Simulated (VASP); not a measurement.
SnSe2, 3 atoms in the cell. The cell holds a slab with vacuum, 3 atoms: a = 3.989 Å, b = 3.989 Å, c = 30.065 Å, α = 90.00°, β = 90.00°, γ = 120.00°.  This cell differs from its parent crystal: strain +4.0%.

- Program: VASP 6.6.1
- Task: single point
- Functional: HSE06
- Potentials or basis: VASP PAW PBE potentials, release 64 (Sn_d, Se)
- Cutoff: 400 eV
- k mesh: 6 × 6 × 1
- Occupations: gaussian, width 0.01 eV
- Spin: no spin polarisation
- Dipole correction: yes
- Grid for exact exchange (PRECFOCK): Normal
- Further INCAR settings: ALGO = Normal; EDIFF = 1e-06; NBANDS = 20
- Share of exact exchange: 0.25
- Screening parameter: 0.2079 1/Å

Potentials or basis: VASP PAW PBE potentials, release 64 (Sn_d, Se).

Command:

```console
$ cat potpaw_PBE.64/Sn_d/POTCAR potpaw_PBE.64/Se/POTCAR > POTCAR
$ cp INCAR.step1 INCAR
$ mpirun -np 1 vasp_std > vasp.out
$ cp INCAR.step2 INCAR
$ mpirun -np 1 vasp_std > vasp.out
```

Hardware: 1 thread of AMD EPYC 9R45 96-Core Processor (Zen 5), with other jobs on the host.

**Question.** How long does it take, and how much memory?

**Answer.** Wall time 11 min on 1 thread of AMD EPYC 9R45 96-Core Processor (Zen 5), with other jobs on the host, peak memory 0.51 GiB. Counts: k points 7.
